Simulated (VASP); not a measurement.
# CaS (Fm-3m) in VASP: elastic constants with PBEsol

Aim: the elastic constants of CaS with PBEsol.

Everything below comes from runs of VASP 6.6.1. Logs are shortened: lines on timing, memory, paths and dates and some standing lists are left out, and cuts for length are marked.

## 1. The cell of the first run

It takes space group Fm-3m (No. 225, cubic). The conventional cell has a = 5.534 Å, b = 5.534 Å, c = 5.534 Å, α = 90.00°, β = 90.00°, γ = 90.00°. Ca (site symmetry m-3m) has 6 S at 2.77 Å within 3.6 Å. S (site symmetry m-3m) has 6 Ca at 2.77 Å within 3.6 Å.

## 2. Elastic constants, PBEsol

INCAR reads:

```
SYSTEM = CaS
ALGO = Normal
EDIFF = 1E-8
ENCUT = 500
GGA = PS
GGA_COMPAT = .False.
IBRION = 6
ISIF = 3
ISMEAR = 0
LASPH = .True.
LCHARG = .False.
LREAL = .False.
LWAVE = .False.
NBANDS = 15
NELM = 120
NFREE = 2
NSW = 1
POTIM = 0.015
PREC = Accurate
SIGMA = 0.01
```

KPOINTS reads:

```
k-points
0
Gamma
  8 8 8
  0 0 0
```

POSCAR reads:

```
CaS
1.0
    0.0000000000      2.7670000000      2.7670000000
    2.7670000000      0.0000000000      2.7670000000
    2.7670000000      2.7670000000      0.0000000000
Ca S
1 1
Direct
    0.0000000000      0.0000000000      0.0000000000
    0.5000000000      0.5000000000      0.5000000000
```

Potentials or basis: VASP PAW PBE potentials, release 64 (Ca_sv, S).

Command:

```
$ cat potpaw_PBE.64/Ca_sv/POTCAR potpaw_PBE.64/S/POTCAR > POTCAR
$ mpirun -np 1 vasp_std > vasp.out
```

OUTCAR:

```text
SYSTEM = CaS
   EDIFF = 1E-8
   ENCUT = 500
   GGA = PS
   IBRION = 6
   ISIF = 3
   ISMEAR = 0
   LASPH = .True.
   LREAL = .False.
   NELM = 120
   NFREE = 2
   NSW = 1
   POTIM = 0.015
   PREC = Accurate

 ion  position               nearest neighbor table
   1  0.000  0.000  0.000-   2 2.77   2 2.77   2 2.77   2 2.77   2 2.77   2 2.77
   2  0.500  0.500  0.500-   1 2.77   1 2.77   1 2.77   1 2.77   1 2.77   1 2.77

  LATTYP: Found a face centered cubic cell.
 ALAT       =     5.5340000000

  Lattice vectors:

 A1 = (   0.0000000000,   2.7670000000,   2.7670000000)
 A2 = (   2.7670000000,   0.0000000000,   2.7670000000)
 A3 = (   2.7670000000,   2.7670000000,   0.0000000000)

Analysis of symmetry for initial positions (statically):
=====================================================================
 Subroutine PRICEL returns:
 Original cell was already a primitive cell.

 Routine SETGRP: Setting up the symmetry group for a
 face centered cubic supercell.

 Subroutine GETGRP returns: Found 48 space group operations
 (whereof 48 operations were pure point group operations)
 out of a pool of 48 trial point group operations.

The static configuration has the point symmetry O_h .

Analysis of symmetry for dynamics (positions and initial velocities):
=====================================================================
 Subroutine PRICEL returns:
 Original cell was already a primitive cell.

 Routine SETGRP: Setting up the symmetry group for a
 face centered cubic supercell.

 Subroutine GETGRP returns: Found 48 space group operations
 (whereof 48 operations were pure point group operations)
 out of a pool of 48 trial point group operations.

The dynamic configuration has the point symmetry O_h .

 Subroutine INISYM returns: Found 48 space group operations
[... 765 lines left out ...]
      4     -16.5341      2.00000
      5      -7.3690      2.00000
      6       0.3397      2.00000
      7       1.5852      2.00000
      8       1.9373      2.00000
      9       8.2893      0.00000
     10       8.6546      0.00000
     11       9.9928      0.00000
     12      10.3938      0.00000
     13      10.6688      0.00000
     14      11.6258      0.00000
     15      13.1859      0.00000

 [... further k-points ...]

------------------------ aborting loop because EDIFF is reached ----------------------------------------

  FORCE on cell =-STRESS in cart. coord.  units (eV):
  Direction    XX          YY          ZZ          XY          YZ          ZX
  --------------------------------------------------------------------------------------
  -------------------------------------------------------------------------------------
  Total        1.0372190      1.0307871      1.0307871     -0.0000000      0.0000000      0.0000000
  in kB       39.2214444     38.9782278     38.9782278     -0.0000000      0.0000000      0.0000000
  external PRESSURE =      39.0593000 kB  Pullay stress =       0.0000000 kB
[... 17 lines left out ...]
  FREE ENERGIE OF THE ION-ELECTRON SYSTEM (eV)
  ---------------------------------------------------
  free  energy   TOTEN  =       -10.8859851431 eV

  energy  without entropy=      -10.8859851431  energy(sigma->0) =      -10.88598514

 INTERNAL STRAIN TENSORS FROM STRAINED CELLS
 ============================================

 INTERNAL STRAIN TENSOR FOR ION    1 for displacements in x,y,z  (eV/Angst):
          X           Y           Z          XY          YZ          ZX
  --------------------------------------------------------------------------------
  x     0.00000    -0.00000    -0.00000     0.00000    -0.00000    -0.00000
  y     0.00000    -0.00000     0.00000    -0.00000    -0.00000     0.00000
  z     0.00000     0.00000    -0.00000     0.00000    -0.00000    -0.00000

 INTERNAL STRAIN TENSORS FROM DISPLACED ATOMS
 ============================================

 INTERNAL STRAIN TENSOR FOR ION    1 for displacements in x,y,z  (eV/Angst):
          X           Y           Z          XY          YZ          ZX
  --------------------------------------------------------------------------------
  x     0.00000     0.00000     0.00000     0.00000     0.00000     0.00000
  y     0.00000     0.00000     0.00000     0.00000     0.00000     0.00000
  z     0.00000     0.00000     0.00000     0.00000     0.00000     0.00000

 INTERNAL STRAIN TENSOR FOR ION    2 for displacements in x,y,z  (eV/Angst):
          X           Y           Z          XY          YZ          ZX
  --------------------------------------------------------------------------------
  x     0.00000     0.00000     0.00000     0.00000     0.00000     0.00000
  y     0.00000     0.00000     0.00000     0.00000     0.00000     0.00000
  z     0.00000     0.00000     0.00000     0.00000     0.00000     0.00000

 Eigenvectors and eigenvalues of the dynamical matrix
 ----------------------------------------------------

   1 f  =    7.757758 THz    48.743430 2PiTHz  258.770947 cm-1    32.083494 meV
             X         Y         Z           dx          dy          dz
      0.000000  0.000000  0.000000     0.091655    0.659889   -0.027741
      2.767000  2.767000  2.767000    -0.102436   -0.737510    0.031004
[... 21 lines left out ...]
   6 f/i=    0.001188 THz     0.007462 2PiTHz    0.039613 cm-1     0.004911 meV
             X         Y         Z           dx          dy          dz
      0.000000  0.000000  0.000000    -0.037823    0.103771   -0.737005
      2.767000  2.767000  2.767000    -0.033842    0.092849   -0.659438

--------------------------------------------------------------------------------------------------------

 ELASTIC MODULI CONTR FROM IONIC RELAXATION (kBar)
 Direction    XX          YY          ZZ          XY          YZ          ZX
 --------------------------------------------------------------------------------
 XX           0.0000      0.0000      0.0000      0.0000      0.0000      0.0000
 YY           0.0000      0.0000      0.0000      0.0000      0.0000      0.0000
 ZZ           0.0000      0.0000      0.0000      0.0000      0.0000      0.0000
 XY           0.0000      0.0000      0.0000      0.0000      0.0000      0.0000
 YZ           0.0000      0.0000      0.0000      0.0000      0.0000      0.0000
 ZX           0.0000      0.0000      0.0000      0.0000      0.0000      0.0000
 --------------------------------------------------------------------------------

 TOTAL ELASTIC MODULI (kBar)
 Direction    XX          YY          ZZ          XY          YZ          ZX
 --------------------------------------------------------------------------------
 XX        1753.0284    229.3917    229.3917      0.0000      0.0000     -0.0000
 YY         229.3917   1753.0284    229.3917     -0.0000      0.0000      0.0000
 ZZ         229.3917    229.3917   1753.0284      0.0000     -0.0000      0.0000
 XY           0.0000     -0.0000      0.0000    340.7927      0.0000      0.0000
 YZ           0.0000      0.0000     -0.0000      0.0000    340.7927      0.0000
 ZX          -0.0000      0.0000      0.0000      0.0000      0.0000    340.7927
 --------------------------------------------------------------------------------
```

OSZICAR:

```text
N       E                     dE             d eps       ncg     rms          rms(c)
DAV:   1     0.110984906064E+03    0.11098E+03   -0.74167E+03   870   0.974E+02
[... 208 lines left out ...]
DAV:   8    -0.108859892319E+02   -0.13022E-05   -0.55099E-06  1973   0.126E-02    0.125E-01
DAV:   9    -0.108859907447E+02   -0.15129E-05   -0.23901E-07  2281   0.270E-03    0.144E-01
DAV:  10    -0.108859888760E+02    0.18688E-05   -0.25542E-07  2169   0.267E-03    0.118E-01
DAV:  11    -0.108859856179E+02    0.32581E-05   -0.28052E-06  2148   0.801E-03    0.457E-02
DAV:  12    -0.108859851677E+02    0.45015E-06   -0.96507E-07  2358   0.467E-03    0.773E-03
DAV:  13    -0.108859851430E+02    0.24710E-07   -0.42276E-08  2141   0.111E-03    0.252E-04
DAV:  14    -0.108859851431E+02   -0.11573E-09   -0.44710E-09  1081   0.352E-04
  17 F= -.10885985E+02 E0= -.10885985E+02  d E =-.606388E-90
```

stdout:

```text
POSCAR found type information on POSCAR CaS
 POSCAR found :  2 types and       2 ions
 scaLAPACK will be used
 -----------------------------------------------------------------------------
|                                                                             |
|                                                                             |
|     You enforced a specific xc type in the INCAR file but a different       |
|     I HOPE YOU KNOW WHAT YOU ARE DOING!                                     |
[... 32 lines left out ...]
 Finite differences progress:
 bond charge predicted
 Finite differences progress:
 bond charge predicted
 Finite differences progress:
 bond charge predicted
 Finite differences progress:
 bond charge predicted
 Finite differences progress:
 bond charge predicted
 Finite differences progress:
 bond charge predicted
 Finite differences progress:
```

It took 5.5 min on 1 thread of Intel Xeon 6975P-C (Granite Rapids), shared host; peak memory 0.3 GiB.

Results:

| Item | Value |
| --- | --- |
| Elastic constants C11, C12, C44 | 179, 27, 34 GPa |
| Voigt bulk modulus | 78 GPa |
| Highest phonon frequency at Γ, LO-TO splitting left out | 259 cm⁻¹ |

Phonon frequencies in cm⁻¹ (negative: imaginary):
| q point | frequencies |
| --- | --- |
| (0.000, 0.000, 0.000) | 0 0 0 259 259 259 |

Elastic tensor in Voigt notation (GPa, in the Cartesian axes of the cell as first typed):
```
179  27  27   0   0   0
 27 179  27   0   0   0
 27  27 179   0   0   0
  0   0   0  34   0   0
  0   0   0   0  34   0
  0   0   0   0   0  34
```

Clamped-ion elastic tensor (GPa):
```
179  27  27   0   0   0
 27 179  27   0   0   0
 27  27 179   0   0   0
  0   0   0  34   0   0
  0   0   0   0  34   0
  0   0   0   0   0  34
```

Pressure term: the cell is under a pressure of 3.9 GPa, the mean of the first three numbers on OUTCAR's first "in kB" line. That line isn't among those quoted here. VASP's IBRION = 6 tables leave the pressure out of the nine constants of the upper-left block (C11, C12, …, C33). This is a convention, and it matters only for a stressed cell: the moduli and the test of stability need the slopes of stress against strain, which include it. So 3.9 GPa was added to those nine, and the others, such as C44, are unchanged. That makes C11 179 GPa in place of 175, and the Voigt bulk modulus 78 GPa in place of 74. The table in the OUTCAR excerpt is as VASP printed it.

Caveat: the cell is under stress, which shifts elastic constants; the PAW data sets were made with another functional, which shifts forces and pressure a little.
